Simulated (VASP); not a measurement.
# Zr2B3 (Pm-3m) in VASP: single point with PBE

Aim: the single point of Zr2B3 with PBE.

All numbers are computed with VASP 6.6.1; they aren't measurements. Logs are shortened: lines on timing, memory, paths and dates and some standing lists are left out, and cuts for length are marked.

## 1. The cell of the first run

The structure is cubic, space group Pm-3m (No. 221). The conventional cell has a = 4.223 Å, b = 4.223 Å, c = 4.223 Å, α = 90.00°, β = 90.00°, γ = 90.00°. Zr (site symmetry m-3m) has 6 B at 2.11 Å within 2.8 Å. Within 3.9 Å of Zr (site symmetry m-3m) lie 12 B at 2.99 Å and 8 Zr at 3.66 Å. B (site symmetry 4/mmm) has 2 Zr at 2.11 Å within 2.8 Å.

## 2. Single point, PBE

INCAR

```
ALGO     = Normal         # electronic algorithm
EDIFF    = 1E-6           # SCF threshold, eV
ENCUT    = 500            # plane-wave cutoff, eV
GGA      = PE             # functional
GGA_COMPAT= F            
ISIF     = 2              # what is computed and relaxed
ISMEAR   = 0              # smearing method
LASPH    = T              # aspherical terms in the spheres
LCHARG   = F              # write CHGCAR
LREAL    = F              # projectors in reciprocal space
LWAVE    = F              # write WAVECAR
NBANDS   = 24             # bands
NELM     = 120            # most SCF steps
PREC     = Accurate       # precision mode
SIGMA    = 0.1            # smearing width, eV
```

KPOINTS

```
k-points
0
Gamma
  10 10 10
```

POSCAR

```
Zr2B3
1.0
    4.2230287841      0.0000000000      0.0000000000
    0.0000000000      4.2230287841      0.0000000000
    0.0000000000      0.0000000000      4.2230287841
Zr B
2 3
Direct
    0.0000000000      0.0000000000      0.0000000000
    0.5000000000      0.5000000000      0.5000000000
    0.5000000000      0.0000000000      0.0000000000
    0.0000000000      0.5000000000      0.0000000000
    0.0000000000      0.0000000000      0.5000000000
```

Potentials or basis: VASP PAW PBE potentials, release 64 (Zr_sv, B).

Started as:

```
> cat potpaw_PBE.64/Zr_sv/POTCAR potpaw_PBE.64/B/POTCAR > POTCAR
> mpirun -np 1 vasp_std > vasp.out
```

OUTCAR:

```text
EDIFF = 1E-6
   ENCUT = 500
   GGA = PE
   ISIF = 2
   ISMEAR = 0
   LASPH = T
   LREAL = F
   NELM = 120
   PREC = Accurate

 ion  position               nearest neighbor table
   1  0.000  0.000  0.000-   3 2.11   4 2.11   5 2.11   5 2.11   4 2.11   3 2.11   2 3.66   2 3.66
                             2 3.66   2 3.66   2 3.66   2 3.66   2 3.66   2 3.66
   2  0.500  0.500  0.500-   3 2.99   4 2.99   5 2.99   3 2.99   4 2.99   3 2.99   5 2.99   3 2.99
                             4 2.99   5 2.99   4 2.99   5 2.99   1 3.66   1 3.66   1 3.66   1 3.66
   3  0.500  0.000  0.000-   1 2.11   1 2.11   2 2.99   2 2.99   2 2.99   2 2.99
   4  0.000  0.500  0.000-   1 2.11   1 2.11   2 2.99   2 2.99   2 2.99   2 2.99
   5  0.000  0.000  0.500-   1 2.11   1 2.11   2 2.99   2 2.99   2 2.99   2 2.99

  LATTYP: Found a simple cubic cell.
 ALAT       =     4.2230287841

  Lattice vectors:

 A1 = (   4.2230287841,   0.0000000000,   0.0000000000)
 A2 = (   0.0000000000,   4.2230287841,   0.0000000000)
 A3 = (   0.0000000000,   0.0000000000,   4.2230287841)

Analysis of symmetry for initial positions (statically):
=====================================================================
 Subroutine PRICEL returns:
 Original cell was already a primitive cell.

 Routine SETGRP: Setting up the symmetry group for a
 simple cubic supercell.

 Subroutine GETGRP returns: Found 48 space group operations
 (whereof 48 operations were pure point group operations)
 out of a pool of 48 trial point group operations.

The static configuration has the point symmetry O_h .

Analysis of symmetry for dynamics (positions and initial velocities):
=====================================================================
 Subroutine PRICEL returns:
 Original cell was already a primitive cell.

 Routine SETGRP: Setting up the symmetry group for a
 simple cubic supercell.

 Subroutine GETGRP returns: Found 48 space group operations
 (whereof 48 operations were pure point group operations)
 out of a pool of 48 trial point group operations.

The dynamic configuration has the point symmetry O_h .

 Subroutine INISYM returns: Found 48 space group operations
 (whereof 48 operations are pure point group operations),
 and found     1 'primitive' translations

----------------------------------------------------------------------------------------

                                     Primitive cell

  volume of cell :      75.3134

  direct lattice vectors                    reciprocal lattice vectors
     4.223028784  0.000000000  0.000000000     0.236796870  0.000000000  0.000000000
     0.000000000  4.223028784  0.000000000     0.000000000  0.236796870  0.000000000
     0.000000000  0.000000000  4.223028784     0.000000000  0.000000000  0.236796870

  length of vectors
     4.223028784  4.223028784  4.223028784     0.236796870  0.236796870  0.236796870

  position of ions in fractional coordinates (direct lattice)
     0.000000000  0.000000000  0.000000000
     0.500000000  0.500000000  0.500000000
     0.500000000  0.000000000  0.000000000
     0.000000000  0.500000000  0.000000000
     0.000000000  0.000000000  0.500000000

  ion indices of the primitive-cell ions
   primitive index   ion index
                 1           1
                 2           2
                 3           3
                 4           4
                 5           5

----------------------------------------------------------------------------------------

 KPOINTS: k-points

Automatic generation of k-mesh.
 Grid dimensions read from file:
 generate k-points for:   10   10   10

 Generating k-lattice:

  Cartesian coordinates                     Fractional coordinates (reciprocal lattice)
     0.023679687  0.000000000  0.000000000     0.100000000  0.000000000  0.000000000
     0.000000000  0.023679687  0.000000000     0.000000000  0.100000000  0.000000000
     0.000000000  0.000000000  0.023679687     0.000000000  0.000000000  0.100000000

  Length of vectors
     0.023679687  0.023679687  0.023679687

  Shift w.r.t. Gamma in fractional coordinates (k-lattice)
     0.000000000  0.000000000  0.000000000

 Subroutine IBZKPT returns following result:
 ===========================================

 Found     56 irreducible k-points:

 Following reciprocal coordinates:
            Coordinates               Weight
  0.000000  0.000000  0.000000      1.000000
  0.100000  0.000000  0.000000      6.000000
  0.200000  0.000000  0.000000      6.000000
  0.300000  0.000000  0.000000      6.000000
  0.400000  0.000000  0.000000      6.000000
  0.500000  0.000000  0.000000      3.000000
[... 16 lines left out ...]
  0.200000  0.100000  0.100000     24.000000
  0.300000  0.100000  0.100000     24.000000
 [... further k-points ...]
   k-points           NKPTS =     56   k-points in BZ     NKDIM =     56   number of bands    NBANDS=     24
   number of dos      NEDOS =    301   number of ions     NIONS =      5
   total plane-waves  NPLWV =  32768
   dimension x,y,z NGX =    32 NGY =   32 NGZ =   32
   dimension x,y,z NGXF=    64 NGYF=   64 NGZF=   64
   ions per type =               2   3
   NGX,Y,Z   is equivalent  to a cutoff of  12.60, 12.60, 12.60 a.u.
   NGXF,Y,Z  is equivalent  to a cutoff of  25.19, 25.19, 25.19 a.u.
 SYSTEM =  unknown system
   PREC   = accura    normal or accurate (medium, high low for compatibility)
   ISTART =      0    job   : 0-new  1-cont  2-samecut
   ICHARG =      2    charge: 1-file 2-atom 10-const
   ISPIN  =      1    spin polarized calculation?
   LNONCOLLINEAR =      F non collinear calculations
   LSORBIT =      F    spin-orbit coupling
   LASPH  =      T    aspherical Exc in radial PAW
   ENCUT  =  500.0 eV  36.75 Ry    6.06 a.u.   7.70  7.70  7.70*2*pi/ulx,y,z
   NELM   =    120;   NELMIN=  2; NELMDL= -5     # of ELM steps
   EDIFF  = 0.1E-05   stopping-criterion for ELM
   LREAL  =      F    real-space projection
   EDIFFG = 0.1E-04   stopping-criterion for IOM
   NSW    =      0    number of steps for IOM
   IBRION =     -1    ionic relax: 0-MD 1-quasi-New 2-CG
   NFREE  =      0    steps in history (QN), initial steepest desc. (CG)
   ISIF   =      2    stress and relaxation
   ISYM   =      2    0-nonsym 1-usesym 2-fastsym
   POTIM  = 0.5000    time-step for ionic-motion
   TEBEG  =    0.0;   TEEND  =   0.0 temperature during run
   PSTRESS=    0.0 pullay stress
   NELECT =      33.0000    total number of electrons
   NUPDOWN=      -1.0000    fix difference up-down
   EMIN   =  10.00;   EMAX   =-10.00  energy-range for DOS
   EFERMI =   0.00;   METHOD = LEGACY
   ISMEAR =     0;   SIGMA  =   0.10  broadening in eV -4-tet -1-fermi 0-gaus
   EFERMI_NEDOS =   21; number of points for ismear=-14 and -15
   IALGO  =     38    algorithm
   IMIX   =      4    mixing-type and parameters
     AMIX     =   0.40;   BMIX     =  1.00
     AMIX_MAG =   1.60;   BMIX_MAG =  1.00
  volume/ion in A,a.u.               =      15.06       101.65
  Fermi-wavevector in a.u.,A,eV,Ry     =   1.243432  2.349746 21.036288  1.546124
  Thomas-Fermi vector in A             =   2.377743
   LORBIT       =      0    0 simple, 1 ext, 2 COOP (PROOUT), +10 PAW based schemes
   GGA     = PE    functional components
   LHFCALC =     F    Hartree Fock is set to
   AEXX    =    0.0000 exact exchange contribution
   IVDW    =     0    specifies the selected vdW correction
   LEPSILON=     F    determine dielectric tensor
   LRPA    =     F    only Hartree local field effects (RPA)
 non-spin polarized calculation
 Gauss-broadening in eV      SIGMA  =   0.10
  energy-cutoff  :      500.00
  volume of cell :       75.31
 maximum number of plane-waves:      1936
 NGX is ok and might be reduce to    32

 number of electron      33.0000002 magnetization

 Free energy of the ion-electron system (eV)
  ---------------------------------------------------
  ext. energy  EPLUGINS =         0.00000000
  ---------------------------------------------------
  free energy    TOTEN  =       -32.23664716 eV

  energy without entropy =      -32.23129021  energy(sigma->0) =      -32.23396868

 E-fermi :   7.0704     XC(G=0): -10.8804

 val. band max:        7.0423815690   @ k =   0.1000   0.0000   0.0000
 cond. band min:       7.0937429313   @ k =   0.0000   0.0000   0.0000
 fundamental gap:      0.0513613623
 Fermi energy:         7.0703875350

 k-point     1 :       0.0000    0.0000    0.0000
  band No.  band energies     occupation
      1     -43.3330      2.00000
      2     -40.0642      2.00000
      3     -21.2228      2.00000
      4     -21.2228      2.00000
      5     -21.2228      2.00000
      6     -18.5514      2.00000
[... 16 lines left out ...]
     23      10.0673      0.00000
     24      10.0673      0.00000

 k-point     2 :       0.1000    0.0000    0.0000
  band No.  band energies     occupation
      1     -43.3329      2.00000
      2     -40.0642      2.00000
      3     -21.2253      2.00000
      4     -21.2224      2.00000
      5     -21.2224      2.00000
      6     -18.5543      2.00000
[... 16 lines left out ...]
     23       9.9776      0.00000
     24      10.1630      0.00000

 k-point     3 :       0.2000    0.0000    0.0000
  band No.  band energies     occupation
      1     -43.3327      2.00000
      2     -40.0644      2.00000
      3     -21.2319      2.00000
      4     -21.2211      2.00000
      5     -21.2211      2.00000
      6     -18.5619      2.00000
[... 16 lines left out ...]
     23       9.7754      0.00000
     24      10.0002      0.00000
[... 514 lines left out ...]
 k-point    23 :       0.2000    0.1000    0.1000
  band No.  band energies     occupation
      1     -43.3325      2.00000
      2     -40.0645      2.00000
      3     -21.2315      2.00000
      4     -21.2237      2.00000
      5     -21.2231      2.00000
      6     -18.5609      2.00000
[... 16 lines left out ...]
     23       9.8097      0.00000
     24      10.2669      0.00000

 k-point    24 :       0.3000    0.1000    0.1000
  band No.  band energies     occupation
      1     -43.3321      2.00000
      2     -40.0646      2.00000
      3     -21.2398      2.00000
      4     -21.2222      2.00000
      5     -21.2220      2.00000
      6     -18.5692      2.00000
[... 16 lines left out ...]
     23      10.0494      0.00000
     24      10.1769      0.00000

 [... further k-points ...]
[... 5 lines left out ...]
  --------------------------------------------------------------------------------------
  -------------------------------------------------------------------------------------
  Total        0.0158883      0.0158883      0.0158883     -0.0000000     -0.0000000      0.0000000
  in kB        0.3379984      0.3379984      0.3379984     -0.0000000     -0.0000000      0.0000000
  external PRESSURE =       0.3379984 kB  Pullay stress =       0.0000000 kB

 VOLUME and BASIS-vectors are now :
 -----------------------------------------------------------------------------
  energy-cutoff  :      500.00
  volume of cell :       75.31
      direct lattice vectors                 reciprocal lattice vectors
     4.223028784  0.000000000  0.000000000     0.236796870  0.000000000  0.000000000
     0.000000000  4.223028784  0.000000000     0.000000000  0.236796870  0.000000000
     0.000000000  0.000000000  4.223028784     0.000000000  0.000000000  0.236796870

 POSITION                                       TOTAL-FORCE (eV/Angst)
 -----------------------------------------------------------------------------------
      0.00000      0.00000      0.00000         0.000000      0.000000      0.000000
      2.11151      2.11151      2.11151         0.000000      0.000000      0.000000
      2.11151      0.00000      0.00000         0.000000      0.000000      0.000000
      0.00000      2.11151      0.00000         0.000000      0.000000      0.000000
      0.00000      0.00000      2.11151         0.000000      0.000000      0.000000
 -----------------------------------------------------------------------------------
    total drift:                                0.000000      0.000000     -0.000000

  FREE ENERGIE OF THE ION-ELECTRON SYSTEM (eV)
  ---------------------------------------------------
  free  energy   TOTEN  =       -32.2366471604 eV

  energy  without entropy=      -32.2312902052  energy(sigma->0) =      -32.23396868
```

Run time: 64 s. Hardware: 1 thread of Intel Xeon 8481C, shared host; peak memory 0.22 GiB.

Results:

| Property | Result |
| --- | --- |
| Free energy | -32.2366 eV |
| Pressure | 0.0 GPa |
| Band gap on the k mesh | zero (an odd number of electrons rules out a gap without spin polarisation) |

Levels at points of the mesh, in eV from the Fermi level:
| k point | band 13 | band 14 | band 15 | band 16 | band 17 | band 18 | band 19 | band 20 | band 21 | band 22 |
| --- | --- | --- | --- | --- | --- | --- | --- | --- | --- | --- |
| (0.00, 0.00, 0.00) | -1.17 | -1.17 | 0.02 | 0.02 | 0.02 | 0.55 | 0.55 | 1.45 | 1.45 | 1.45 |
| (0.50, 0.00, 0.00) | -2.10 | -1.87 | -1.87 | -1.81 | -1.81 | 0.03 | 0.83 | 1.79 | 2.06 | 3.29 |
| (0.50, 0.50, 0.00) | -2.75 | -2.75 | -2.55 | -2.40 | 0.58 | 0.58 | 1.15 | 1.24 | 2.35 | 2.37 |
| (0.50, 0.50, 0.50) | -4.18 | -4.18 | -2.59 | -2.36 | -2.36 | 1.64 | 1.64 | 2.25 | 2.53 | 2.53 |

Caveat: an odd number of electrons without spin polarisation forces a metal; a magnetic or distorted state may lie lower.

The gap in the log of VASP goes by the Fermi energy; the results here count the filled bands.